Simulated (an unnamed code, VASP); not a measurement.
**Two plane-wave programs on SrO**

Contents of POSCAR:

```
SrO
1.0
    4.2700309537     -0.0854006191      0.0000000000
   -2.2089745824      3.7406555904      0.0000000000
    0.0000000000      0.0000000000      5.1444468174
Sr O
2 2
Direct
    0.3396478962      0.6670671972     -0.0625000000
    0.6603521038      0.3329328028      0.4375000000
    0.3365860422      0.6667844453      0.4375000000
    0.6634139578      0.3332155547      0.9375000000
```

INCAR.step1

```
ALGO = Normal ; EDIFF = 1E-4
ENCUT = 520 ; GGA = PE
ISMEAR = 0 ; KPAR = 4
LASPH = True ; LCHARG = False
LREAL = False ; LWAVE = True
NBANDS = 24 ; NELM = 60
PREC = Accurate ; SIGMA = 0.01
```

The input INCAR.step2:

```
ALGO = Normal ; EDIFF = 1E-6
ENCUT = 520 ; ISIF = 2
ISMEAR = 0 ; ISTART = 1
KPAR = 4 ; LASPH = True
LCHARG = False ; LMIXTAU = True
LREAL = False ; LWAVE = False
METAGGA = R2SCAN ; NBANDS = 24
NELM = 60 ; PREC = Accurate
SIGMA = 0.01
```

The input KPOINTS:

```
k-points
0
Gamma
  12 12 6
```

Input for the unnamed code:

```yaml
crystal:
  lattice:
    - [4.2700309537, -0.0854006191, 0.0]
    - [-2.2089745824, 3.7406555904, 0.0]
    - [0.0, 0.0, 5.1444468174]
  atoms:
    - { symbol: Sr, position: [0.3396478962, 0.6670671972, -0.0625] }
    - { symbol: Sr, position: [0.6603521038, 0.3329328028, 0.4375] }
    - { symbol: O, position: [0.3365860422, 0.6667844453, 0.4375] }
    - { symbol: O, position: [0.6634139578, 0.3332155547, 0.9375] }
kpoints:
  mp_grid: { grid: [12, 12, 6] }
  band_path:
    path:
      - [0.0, 0.0, 0.0]
      - [0.5, 0.0, 0.0]
      - [0.3333333333, 0.3333333333, 0.0]
      - [0.0, 0.0, 0.5]
      - [0.5, 0.0, 0.5]
      - [0.3333333333, 0.3333333333, 0.5]
    npoints: 1
hamiltonian:
  xc: r2scan
scf:
  occupations: { method: fixed }
  n_extra_bands: 5
output:
  forces: true
  stress: true
  eigenvalues: true
```

Change from the starting cell: shear_xy strain -4.0%.

Alike in both runs: task single point; functional r2SCAN; k mesh 12 × 12 × 6; no spin polarisation.

|  | VASP | unnamed code |
| --- | --- | --- |
| version | VASP 6.6.1 | unnamed code |
| potentials or method | VASP PAW PBE potentials, release 64 (Sr_sv, O) | plane waves, PAW |
| plane-wave cutoff (eV) | 520 | 500 |
| occupations | gaussian, width 0.01 eV | fixed |
| valence electrons in the cell | 32 | 32 |

|  | VASP | unnamed code | unnamed code less VASP |
| --- | --- | --- | --- |
| gap on the k mesh at the Fermi level (eV) | 3.02 | 3.03 | +0.010 |
| pressure (GPa) | 0.4 | 0.0 | -0.48 |
| traceless stress, the component that is largest in VASP (GPa) | 0.39 | 0.39 | +0.008 |

VASP's potentials were made for PBE, not for r2SCAN.

Time and hardware:

|  | unnamed code | VASP |
| --- | --- | --- |
| wall time | 21 s | not given |
| run on | 4 threads | 4 cores (one MPI rank each) |
| processor | Intel Xeon at 2.7 GHz | Intel Xeon 6975P-C (Granite Rapids) |
| launch command | `dft run input.yaml --threads 4 --pin off --max-ram 4608MiB --backend cpu --events-out ev --progress --plain --runs-dir out` | `mpirun -np 4 vasp_std > vasp.out` |

Each run was timed once on a shared host, so it is rough. A time includes anything else that the run computed. The unnamed code was a development build.
